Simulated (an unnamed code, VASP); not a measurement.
# Two plane-wave programs on Ir

```
Ir
1.0
     2.76708    0.00000    0.00000
    -1.38354    2.39636    0.00000
     0.00000    0.00000    9.04014
Ir
4
Cartesian
  1.3835 2.3964 9.0401
  1.3835 2.3964 4.5201
  0.0000 1.5976 2.2600
  1.3835 0.7988 6.7801
```

Alike in both runs: task single point; functional LDA; k mesh 15 × 15 × 4; occupations fermi-dirac, width 0.1 eV; no spin polarisation.

|  | VASP | unnamed code |
| --- | --- | --- |
| version | VASP 6.6.1 | unnamed code |
| potentials or method | VASP PAW LDA potentials, release 64 (Ir), cutoff 500 eV | plane waves (420 eV) with PAW, scalar-relativistic |
| valence electrons in the cell | 36 | 68 |

The unnamed code gave:

| Item | Value |
| --- | --- |
| pressure (GPa) | -25.6 |
| traceless stress, the component that is largest in VASP (GPa) | -0.10 |

**Question.** Estimate VASP's values.

**Answer.** Pressure (GPa): -23.8; traceless stress, the component that is largest in VASP (GPa): -0.10.

LDA's correlation is that of Perdew and Zunger in VASP and of Perdew and Wang (1992) in the unnamed code. VASP's potentials hold 36 valence electrons a cell and the unnamed code's 68, so a difference there can come from the potentials and not from the codes.

Neither program's run includes spin-orbit coupling.
